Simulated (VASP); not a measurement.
## NaI: single point with PBE

The system is NaI.

```
Na I
1.0
    -6.47280   -6.47280    0.00000
     0.00000   -6.47280    6.47280
    -6.47280    0.00000    6.47280
Na I
8 8
Direct
  0.50000 0.00000 0.00000
  0.00000 0.00000 0.00000
  0.50000 0.50000 0.00000
  0.00000 0.50000 0.00000
  0.50000 0.00000 0.50000
  0.00000 0.00000 0.50000
  0.50000 0.50000 0.50000
  0.00000 0.50000 0.50000
  0.75000 0.25000 0.25000
  0.25000 0.25000 0.25000
  0.75000 0.75000 0.25000
  0.25000 0.75000 0.25000
  0.75000 0.25000 0.75000
  0.25000 0.25000 0.75000
  0.75000 0.75000 0.75000
  0.25000 0.75000 0.75000
```

```json
{
  "Program": "VASP 6.6.1",
  "Task": "single point",
  "Functional": "PBE",
  "Potentials or basis": "VASP PAW PBE potentials, release 64 (Na_pv, I)",
  "Cutoff": "520 eV",
  "k mesh": "2 × 2 × 2, shifted",
  "Occupations": "gaussian, width 0.1 eV",
  "Spin": "no spin polarisation",
  "Dipole correction": "no",
  "Further INCAR settings": "LREAL = Auto; ALGO = Normal; EDIFF = 1e-07; NBANDS = 70; ISYM = 0"
}
```

```json
{"Pressure": "0.4 GPa", "Band gap on the k mesh": "4.20 eV"}
```

Levels at points of the mesh, in eV from the valence-band top:
```
           k point  band 53  band 54  band 55  band 56  band 57  band 58  band 59  band 60
(0.25, 0.25, 0.25)    -0.20    -0.20     0.00     0.00     4.20     4.87     4.87     4.87
```

Wall time 37 min on 1 thread of AMD EPYC 9755 128-Core Processor (shared host), peak memory 0.83 GiB.

Caveat: spin-orbit coupling is left out, which moves the levels of the heavy elements; a shifted mesh leaves out Γ, where band edges can lie. A k mesh can miss the band edges.
